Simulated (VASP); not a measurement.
MgH2:

```
Mg H
1.0
     4.51779    0.00000    0.00000
     0.00000    4.51779    0.00000
     0.00000    0.00000    3.01320
Mg H
2 4
Direct
  0.00000 0.00000 0.00000
  0.50000 0.50000 0.50000
  0.30439 0.30439 0.00000
  0.19561 0.80439 0.50000
  0.69561 0.69561 0.00000
  0.80439 0.19561 0.50000
```

Base run:

```yaml
Program: VASP 6.6.1
Functional: PBE
Potentials_or_basis: VASP PAW PBE potentials, release 64 (Mg, H)
Cutoff: 600 eV
k_mesh: 8 × 8 × 12
Occupations: gaussian, width 0.02 eV
Spin: no spin polarisation
```

Its results: band gap on the k mesh 3.75 eV (least direct gap 4.55 eV); pressure -0.2 GPa.

The run is repeated on the same cell with these changes: k mesh from 8 × 8 × 12 to 2 × 2 × 3. What comes out?

Band gap on the k mesh 5.14 eV (least direct gap 5.18 eV); pressure 0.1 GPa.

Caveats: some runs use coarse meshes.

A k mesh can miss the band edges.

Time and hardware: of two timed runs behind this (PBE single point; inputs of 6 atoms), the shorter took 7.5 s of wall time and the longer 42 s, on one MPI rank of Intel Xeon 8481C. Launch command: `mpirun -np 1 vasp_std > vasp.out`. The hosts were shared, so the times are rough.
